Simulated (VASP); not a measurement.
A run of VASP 6.6.1 is set up as follows.

POSCAR

```
Fe
1.0
    2.2089126913      0.0000000000      0.0000000000
    0.0000000000      2.2089126913      0.0000000000
    0.0000000000      0.0000000000      2.2089126913
Fe
1
Direct
    0.0000000000      0.0000000000      0.0000000000
```

The input INCAR.step1:

```
PREC = Accurate
ENCUT = 520
ISMEAR = -1
SIGMA = 0.1
LREAL = F
LASPH = T
NELM = 60
NBANDS = 10
GGA = PE
ALGO = Normal
EDIFF = 1E-4
LWAVE = T
LCHARG = F
```

Contents of INCAR.step2:

```
PREC = Accurate
ENCUT = 520
EDIFF = 1E-7
ISMEAR = -1
SIGMA = 0.1
LREAL = F
LASPH = T
NELM = 60
ALGO = Normal
ISIF = 2
LWAVE = F
LCHARG = T
METAGGA = R2SCAN
LMIXTAU = T
LELF = T
LVHAR = T
NBANDS = 10
ISTART = 1
```

File KPOINTS:

```
regular mesh
0
Gamma
  16 16 16
```

Potentials or basis: VASP PAW PBE potentials, release 64 (Fe).

Run with:

```sh
$ cat potpaw_PBE.64/Fe/POTCAR > POTCAR
$ cp INCAR.step1 INCAR
$ mpirun -np 1 vasp_std > vasp.out
$ cp INCAR.step2 INCAR
$ mpirun -np 1 vasp_std > vasp.out
```

(1) What does it give for the band gap on the k mesh?

(2) Estimate the pressure.

Answers

(1) zero (band 4 reaches 8.93 eV, above the bottom of band 5 at 5.79 eV).

(2) 10.7 GPa.

Caveat: the PAW data sets were made with another functional, which shifts forces and pressure a little; the run has no spin polarisation.

Run time: the r2SCAN single point behind this took 14 s on one MPI rank of Intel Xeon 6975P-C (Granite Rapids). The host was shared with other jobs.
